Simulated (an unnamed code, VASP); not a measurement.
# CoO: VASP beside the unnamed code

INCAR

```
SYSTEM = CoO
  ALGO = Normal
  EDIFF = 1E-6
  ENCUT = 700
  GGA = RP
  GGA_COMPAT = .FALSE.
  ISIF = 2
  ISMEAR = 0
  ISPIN = 2
  IVDW = 13
  LASPH = .TRUE.
  LCHARG = .FALSE.
  LDAU = .TRUE.
  LDAUJ = 0 0
  LDAUL = 2 -1
  LDAUPRINT = 1
  LDAUTYPE = 2
  LDAUU = 3.3 0
  LMAXMIX = 4
  LORBIT = 11
  LREAL = .FALSE.
  LWAVE = .FALSE.
  MAGMOM = 2.9 0.23
  NBANDS = 22
  NELM = 200
  PREC = Accurate
  SIGMA = 0.05
```

KPOINTS

```
k-points
0
G
  10 10 10
  0 0 0
```

Contents of POSCAR:

```
CoO
1.0
    0.0000000000      2.1891653602      2.1891653602
    2.1891653602      0.0000000000      2.1891653602
    2.1891653602      2.1891653602      0.0000000000
Co O
1 1
Direct
    0.0000000000      0.0000000000      0.0000000000
    0.5000000000      0.5000000000      0.5000000000
```

Input for the unnamed code:

```yaml
crystal:
  lattice:
    - [0.0, 2.1891653602, 2.1891653602]
    - [2.1891653602, 0.0, 2.1891653602]
    - [2.1891653602, 2.1891653602, 0.0]
  atoms:
    - { symbol: Co, position: [0.0, 0.0, 0.0], spin: 2.89 }
    - { symbol: O, position: [0.5, 0.5, 0.5] }
basis:
  ecutwfc: 420
  ecutrho_ratio: 4
kpoints:
  mp_grid: { grid: [10, 10, 10] }
hamiltonian:
  xc: rpbe
  dispersion: d4
  hubbard:
    sites:
      - { species: Co, l: d, u_eff: 3.3, starting_ns: start.occupation_matrices }
    ns_hold: { iters: 6 }
scf:
  occupations: { method: gaussian, width: 0.05 }
  lower_state_search: "off"
output:
  forces: true
  stress: true
  eigenvalues: true
  populations: true
  hubbard: { sites: [{ species: Co, l: d }] }
magnetization:
  spin_polarized: true
```

Alike in both runs: task single point; functional RPBE; dispersion D4; k mesh 10 × 10 × 10; occupations gaussian, width 0.05 eV; collinear spin; Hubbard terms Co d U = 3.3 eV.

|  | VASP | unnamed code |
| --- | --- | --- |
| version | VASP 6.6.1 | unnamed code |
| potentials or method | VASP PAW PBE potentials, release 64 (Co_sv, O) | scalar-relativistic, plane waves, PAW |
| plane-wave cutoff (eV) | 700 | 420 |
| valence electrons in the cell | 23 | 23 |

```tsv
	VASP	unnamed code	unnamed code less VASP
pressure (GPa)	-13.7	-5.8	+7.83
net moment per atom (μB)	1.50	1.50	0.000
size of the moment on the site where the two differ most (μB)	2.70	2.64	-0.063
```

VASP's potentials were made for PBE, not for RPBE. Site moments also hang on the region over which each program counts them. The programs project onto different local orbitals, so the same U acts differently, and such runs can settle in different states. The unnamed code's warnings: dispersion switch in reach, symmetry narrowed by occupation matrices.

Time and hardware:

- unnamed code: 2.6 s of wall time on 4 threads of an Arm Neoverse V2, started by `dft run input.yaml --threads 4 --pin off --max-ram 8192MiB --backend cpu --events-out ev --progress --plain --runs-dir out`.

Each time is that of a single run on a shared host, so it is rough. A time includes anything else that the run computed. The unnamed code was a development build. These times show the scale of the cost.
